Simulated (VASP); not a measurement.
# Ac (Fm-3m) in VASP: single point with LDA

Aim: the single point of Ac with LDA.

All numbers are computed with VASP 6.6.1; they aren't measurements. Logs are shortened: lines on timing, memory, paths and dates and some standing lists are left out, and cuts for length are marked.

## 1. The cell of the first run

The structure is cubic, space group Fm-3m (No. 225). Conventional cell: a = 5.311 Å, b = 5.311 Å, c = 5.311 Å, α = 90.00°, β = 90.00°, γ = 90.00°. Within 4.9 Å of Ac (site symmetry m-3m) lie 12 Ac at 3.76 Å.

## 2. Single point, LDA

INCAR reads:

```
SYSTEM = Ac
PREC     = Accurate       ! precision mode
ENCUT    = 500            ! plane-wave cutoff, eV
EDIFF    = 1E-6           ! SCF threshold, eV
ISMEAR   = -1             ! smearing method
SIGMA    = 0.13605693000000002 ! smearing width, eV
LREAL    = .FALSE.        ! projectors in reciprocal space
LASPH    = .TRUE.         ! aspherical terms in the spheres
NELM     = 200            ! most SCF steps
ALGO     = Normal         ! electronic algorithm
ISIF     = 2              ! what is computed and relaxed
LWAVE    = .FALSE.        ! write WAVECAR
LCHARG   = .FALSE.        ! write CHGCAR
GGA      = CA             ! functional
NBANDS   = 12             ! bands
GGA_COMPAT= .FALSE.      
LMAXMIX  = 6              ! l up to which the mixer works
```

KPOINTS reads:

```
regular mesh
0
G
  11 11 11
  0 0 0
```

POSCAR reads:

```
Ac
1.0
    0.0000000000      2.6553469825      2.6553469825
    2.6553469825      0.0000000000      2.6553469825
    2.6553469825      2.6553469825      0.0000000000
Ac
1
Direct
    0.0000000000      0.0000000000      0.0000000000
```

Potentials or basis: VASP PAW LDA potentials, release 64 (Ac).

Command:

```sh
> cat potpaw_LDA.64/Ac/POTCAR > POTCAR
> mpirun -np 1 vasp_std > vasp.out
```

OUTCAR:

```text
SYSTEM = Ac
   PREC = Accurate
   ENCUT = 500
   EDIFF = 1E-6
   ISMEAR = -1
   LREAL = .FALSE.
   LASPH = .TRUE.
   NELM = 200
   ISIF = 2
   GGA = CA

 ion  position               nearest neighbor table
   1  0.000  0.000  0.000-

  LATTYP: Found a face centered cubic cell.
 ALAT       =     5.3106939650

  Lattice vectors:

 A1 = (   0.0000000000,   2.6553469825,   2.6553469825)
 A2 = (   2.6553469825,   0.0000000000,   2.6553469825)
 A3 = (   2.6553469825,   2.6553469825,   0.0000000000)

Analysis of symmetry for initial positions (statically):
=====================================================================
 Subroutine PRICEL returns:
 Original cell was already a primitive cell.

 Routine SETGRP: Setting up the symmetry group for a
 face centered cubic supercell.

 Subroutine GETGRP returns: Found 48 space group operations
 (whereof 48 operations were pure point group operations)
 out of a pool of 48 trial point group operations.

The static configuration has the point symmetry O_h .

Analysis of symmetry for dynamics (positions and initial velocities):
=====================================================================
 Subroutine PRICEL returns:
 Original cell was already a primitive cell.

 Routine SETGRP: Setting up the symmetry group for a
 face centered cubic supercell.

 Subroutine GETGRP returns: Found 48 space group operations
 (whereof 48 operations were pure point group operations)
 out of a pool of 48 trial point group operations.

The dynamic configuration has the point symmetry O_h .

 Subroutine INISYM returns: Found 48 space group operations
 (whereof 48 operations are pure point group operations),
 and found     1 'primitive' translations

----------------------------------------------------------------------------------------

                                     Primitive cell

  volume of cell :      37.4450

  direct lattice vectors                    reciprocal lattice vectors
     0.000000000  2.655346982  2.655346982    -0.188299308  0.188299308  0.188299308
     2.655346982  0.000000000  2.655346982     0.188299308 -0.188299308  0.188299308
     2.655346982  2.655346982  0.000000000     0.188299308  0.188299308 -0.188299308

  length of vectors
     3.755227715  3.755227715  3.755227715     0.326143969  0.326143969  0.326143969

  position of ions in fractional coordinates (direct lattice)
     0.000000000  0.000000000  0.000000000

  ion indices of the primitive-cell ions
   primitive index   ion index
                 1           1

----------------------------------------------------------------------------------------

 KPOINTS: regular mesh

Automatic generation of k-mesh.
 Grid dimensions read from file:
 generate k-points for:   11   11   11

 Generating k-lattice:

  Cartesian coordinates                     Fractional coordinates (reciprocal lattice)
    -0.017118119  0.017118119  0.017118119     0.090909091  0.000000000  0.000000000
     0.017118119 -0.017118119  0.017118119     0.000000000  0.090909091  0.000000000
     0.017118119  0.017118119 -0.017118119     0.000000000  0.000000000  0.090909091

  Length of vectors
     0.029649452  0.029649452  0.029649452

  Shift w.r.t. Gamma in fractional coordinates (k-lattice)
     0.000000000  0.000000000  0.000000000

 Subroutine IBZKPT returns following result:
 ===========================================

 Found     56 irreducible k-points:

 Following reciprocal coordinates:
            Coordinates               Weight
  0.000000  0.000000  0.000000      1.000000
  0.090909  0.000000  0.000000      8.000000
  0.181818  0.000000  0.000000      8.000000
  0.272727  0.000000  0.000000      8.000000
  0.363636  0.000000  0.000000      8.000000
  0.454545  0.000000  0.000000      8.000000
[... 16 lines left out ...]
 -0.272727  0.181818  0.000000     24.000000
 -0.181818  0.181818  0.000000     12.000000
 [... further k-points ...]
   k-points           NKPTS =     56   k-points in BZ     NKDIM =     56   number of bands    NBANDS=     12
   number of dos      NEDOS =    301   number of ions     NIONS =      1
   total plane-waves  NPLWV =  21952
   dimension x,y,z NGX =    28 NGY =   28 NGZ =   28
   dimension x,y,z NGXF=    56 NGYF=   56 NGZF=   56
   ions per type =               1
   NGX,Y,Z   is equivalent  to a cutoff of  12.40, 12.40, 12.40 a.u.
   NGXF,Y,Z  is equivalent  to a cutoff of  24.79, 24.79, 24.79 a.u.
 SYSTEM =  Ac
   PREC   = accura    normal or accurate (medium, high low for compatibility)
   ISTART =      0    job   : 0-new  1-cont  2-samecut
   ICHARG =      2    charge: 1-file 2-atom 10-const
   ISPIN  =      1    spin polarized calculation?
   LNONCOLLINEAR =      F non collinear calculations
   LSORBIT =      F    spin-orbit coupling
   LASPH  =      T    aspherical Exc in radial PAW
   ENCUT  =  500.0 eV  36.75 Ry    6.06 a.u.   6.85  6.85  6.85*2*pi/ulx,y,z
   NELM   =    200;   NELMIN=  2; NELMDL= -5     # of ELM steps
   EDIFF  = 0.1E-05   stopping-criterion for ELM
   LREAL  =      F    real-space projection
   EDIFFG = 0.1E-04   stopping-criterion for IOM
   NSW    =      0    number of steps for IOM
   IBRION =     -1    ionic relax: 0-MD 1-quasi-New 2-CG
   NFREE  =      0    steps in history (QN), initial steepest desc. (CG)
   ISIF   =      2    stress and relaxation
   ISYM   =      2    0-nonsym 1-usesym 2-fastsym
   POTIM  = 0.5000    time-step for ionic-motion
   TEBEG  =    0.0;   TEEND  =   0.0 temperature during run
   PSTRESS=    0.0 pullay stress
   NELECT =      11.0000    total number of electrons
   NUPDOWN=      -1.0000    fix difference up-down
   EMIN   =  10.00;   EMAX   =-10.00  energy-range for DOS
   EFERMI =   0.00;   METHOD = LEGACY
   ISMEAR =    -1;   SIGMA  =   0.14  broadening in eV -4-tet -1-fermi 0-gaus
   EFERMI_NEDOS =   21; number of points for ismear=-14 and -15
   IALGO  =     38    algorithm
   IMIX   =      4    mixing-type and parameters
     AMIX     =   0.40;   BMIX     =  1.00
     AMIX_MAG =   1.60;   BMIX_MAG =  1.00
  volume/ion in A,a.u.               =      37.44       252.69
  Fermi-wavevector in a.u.,A,eV,Ry     =   1.088281  2.056553 16.114140  1.184356
  Thomas-Fermi vector in A             =   2.224459
   LORBIT       =      0    0 simple, 1 ext, 2 COOP (PROOUT), +10 PAW based schemes
   GGA     = CA    functional components
   LHFCALC =     F    Hartree Fock is set to
   AEXX    =    0.0000 exact exchange contribution
   IVDW    =     0    specifies the selected vdW correction
   LEPSILON=     F    determine dielectric tensor
   LRPA    =     F    only Hartree local field effects (RPA)
 non-spin polarized calculation
  energy-cutoff  :      500.00
  volume of cell :       37.44
 maximum number of plane-waves:       963
   NGX = 13   NGY = 13   NGZ = 13

 number of electron      11.0000001 magnetization

 Free energy of the ion-electron system (eV)
  ---------------------------------------------------
  ext. energy  EPLUGINS =         0.00000000
  ---------------------------------------------------
  free energy    TOTEN  =        -4.69020392 eV

  energy without entropy =       -4.59694417  energy(sigma->0) =       -4.64357405

 E-fermi :   7.4257     XC(G=0): -10.3563

 val. band max:        7.4059967997   @ k =  -0.3636   0.3636   0.1818
 cond. band min:       7.4327203397   @ k =  -0.4545   0.2727   0.0000
 fundamental gap:      0.0267235400
 Fermi energy:         7.4257397718

 k-point     1 :       0.0000    0.0000    0.0000
  band No.  band energies     occupation
      1     -27.8359      2.00000
      2      -6.6337      2.00000
      3      -6.6337      2.00000
      4      -6.6337      2.00000
      5       3.1824      2.00000
      6       9.0983      0.00001
      7       9.0983      0.00001
      8       9.0983      0.00001
      9       9.8274      0.00000
     10      11.4930      0.00000
     11      11.4930      0.00000
     12      11.4930      0.00000

 k-point     2 :       0.0909    0.0000    0.0000
  band No.  band energies     occupation
      1     -27.8205      2.00000
      2      -6.8526      2.00000
      3      -6.6572      2.00000
      4      -6.6572      2.00000
      5       3.5212      2.00000
      6       8.5011      0.00074
      7       9.1894      0.00000
      8       9.1894      0.00000
      9      10.5382      0.00000
     10      11.1420      0.00000
     11      11.1420      0.00000
     12      11.4179      0.00000

 k-point     3 :       0.1818    0.0000    0.0000
  band No.  band energies     occupation
      1     -27.7787      2.00000
      2      -7.3857      2.00000
      3      -6.7191      2.00000
      4      -6.7191      2.00000
      5       4.3119      2.00000
      6       8.0269      0.02382
      7       9.3332      0.00000
      8       9.3332      0.00000
      9      10.7717      0.00000
     10      10.7958      0.00000
     11      10.7958      0.00000
     12      11.8918      0.00000
[... 286 lines left out ...]
 k-point    23 :      -0.2727    0.1818    0.0000
  band No.  band energies     occupation
      1     -27.6567      2.00000
      2      -8.2689      2.00000
      3      -7.3830      2.00000
      4      -6.8672      2.00000
      5       6.2005      1.99975
      6       7.8791      0.06897
      7       8.1757      0.00805
      8       9.5357      0.00000
      9      10.4654      0.00000
     10      11.7783      0.00000
     11      12.0245      0.00000
     12      12.9178      0.00000

 k-point    24 :      -0.1818    0.1818    0.0000
  band No.  band energies     occupation
      1     -27.7045      2.00000
      2      -7.9372      2.00000
      3      -7.1838      2.00000
      4      -6.7710      2.00000
      5       5.7057      1.99999
      6       7.5985      0.43862
      7       8.4877      0.00081
      8       9.7879      0.00000
      9       9.8517      0.00000
     10      11.6560      0.00000
     11      11.9335      0.00000
     12      12.6494      0.00000

 [... further k-points ...]

------------------------ aborting loop because EDIFF is reached ----------------------------------------

  FORCE on cell =-STRESS in cart. coord.  units (eV):
  Direction    XX          YY          ZZ          XY          YZ          ZX
  --------------------------------------------------------------------------------------
  -------------------------------------------------------------------------------------
  Total        0.6482629      0.6482629      0.6482629      0.0000000      0.0000000      0.0000000
  in kB       27.7375401     27.7375401     27.7375401      0.0000000      0.0000000      0.0000000
  external PRESSURE =      27.7375401 kB  Pullay stress =       0.0000000 kB

 VOLUME and BASIS-vectors are now :
 -----------------------------------------------------------------------------
  energy-cutoff  :      500.00
  volume of cell :       37.44
      direct lattice vectors                 reciprocal lattice vectors
     0.000000000  2.655346982  2.655346982    -0.188299308  0.188299308  0.188299308
     2.655346982  0.000000000  2.655346982     0.188299308 -0.188299308  0.188299308
     2.655346982  2.655346982  0.000000000     0.188299308  0.188299308 -0.188299308

 POSITION                                       TOTAL-FORCE (eV/Angst)
 -----------------------------------------------------------------------------------
      0.00000      0.00000      0.00000         0.000000      0.000000      0.000000
 -----------------------------------------------------------------------------------
    total drift:                                0.000000      0.000000      0.000000

  FREE ENERGIE OF THE ION-ELECTRON SYSTEM (eV)
  ---------------------------------------------------
  free  energy   TOTEN  =        -4.6902039207 eV

  energy  without entropy=       -4.5969441734  energy(sigma->0) =       -4.64357405
```

Run time: 13 s. Hardware: 1 thread of Intel Xeon Platinum 8488C (Sapphire Rapids), shared host; peak memory 0.16 GiB.

Results:

```yaml
Free_energy: -4.6902 eV
Pressure: 2.8 GPa
Band_gap_on_the_k_mesh: zero (an odd number of electrons rules out a gap without spin polarisation)
```

Levels at points of the mesh, in eV from the Fermi level:
```tsv
k point	band 3	band 4	band 5	band 6	band 7	band 8
(0.00, 0.00, 0.00)	-14.06	-14.06	-4.24	1.67	1.67	1.67
```

Caveat: spin-orbit coupling is left out, which moves the levels of the heavy elements.

The gap in the log of VASP goes by the Fermi energy; the results here count the filled bands.